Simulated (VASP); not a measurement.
Set up this calculation in VASP 6.6.1, as the native input.

- Task: single point
- Functional: PBEsol
- Potentials or basis: VASP PAW PBE potentials, release 64 (V_sv, Zn, Se)
- Cutoff: 520 eV
- k mesh: 3 × 3 × 3
- Occupations: gaussian, width 0.05 eV
- Spin: no spin polarisation
- Hubbard terms: V d U = 3.0 eV
- Dipole correction: no
- Further INCAR settings: LREAL = Auto; ALGO = Normal; EDIFF = 1e-07; NBANDS = 86

The structure of VZn7Se8 lies in POSCAR:

```
VZn7Se8
1.0
    0.0000000000      5.6676000000      5.6676000000
    5.6676000000      0.0000000000      5.6676000000
    5.6676000000      5.6676000000      0.0000000000
V Zn Se
1 7 8
Direct
    0.0000000000      1.0000000000      0.0000000000
    0.9992715414      0.9992715414      0.5007284586
    0.9992715414      0.5007284586      0.9992715414
    0.9992715414      0.5007284586      0.5007284586
    0.5007284586      0.9992715414      0.9992715414
    0.5007284586      0.9992715414      0.5007284586
    0.5007284586      0.5007284586      0.9992715414
    0.5000000000      0.5000000000      0.5000000000
    0.1269952428      0.1269952428      0.1269952428
    0.1269952428      0.1269952428      0.6190142715
    0.1269952428      0.6190142715      0.1269952428
    0.1253580918      0.6248806361      0.6248806361
    0.6190142715      0.1269952428      0.1269952428
    0.6248806361      0.1253580918      0.6248806361
    0.6248806361      0.6248806361      0.1253580918
    0.6248806361      0.6248806361      0.6248806361
```

One way to write it, as run:

INCAR

```
SYSTEM = VZn7Se8
PREC = Accurate
ENCUT = 520
EDIFF = 1E-7
ISMEAR = 0
SIGMA = 0.05
LREAL = Auto
LASPH = .True.
NELM = 150
ALGO = Normal
ISIF = 2
LWAVE = .False.
LCHARG = .False.
LMAXMIX = 4
LDAU = .True.
LDAUTYPE = 2
LDAUL = 2 -1 -1
LDAUU = 3 0 0
LDAUJ = 0 0 0
LDAUPRINT = 1
GGA = PS
NBANDS = 86
```

KPOINTS

```
Automatic mesh
0
Gamma
  3 3 3
  0 0 0
```

Potentials or basis: VASP PAW PBE potentials, release 64 (V_sv, Zn, Se).

Run with:

```console
$ cat potpaw_PBE.64/V_sv/POTCAR potpaw_PBE.64/Zn/POTCAR potpaw_PBE.64/Se/POTCAR > POTCAR
$ mpirun -np 1 vasp_std > vasp.out
```

Results of the run:

The pressure is -0.3 GPa, the largest force is 0.380 eV/Å and the band gap on the k mesh is zero (an odd number of electrons rules out a gap without spin polarisation).

Caveat: the PAW data sets were made with another functional, which shifts forces and pressure a little; an odd number of electrons without spin polarisation forces a metal; a magnetic or distorted state may lie lower; the run has no spin polarisation; U without spin polarisation on a metal has little footing.

Run time: 11 min on 1 thread of Intel(R) Xeon(R) Processor (Emerald Rapids) (shared host), peak memory 0.52 GiB.
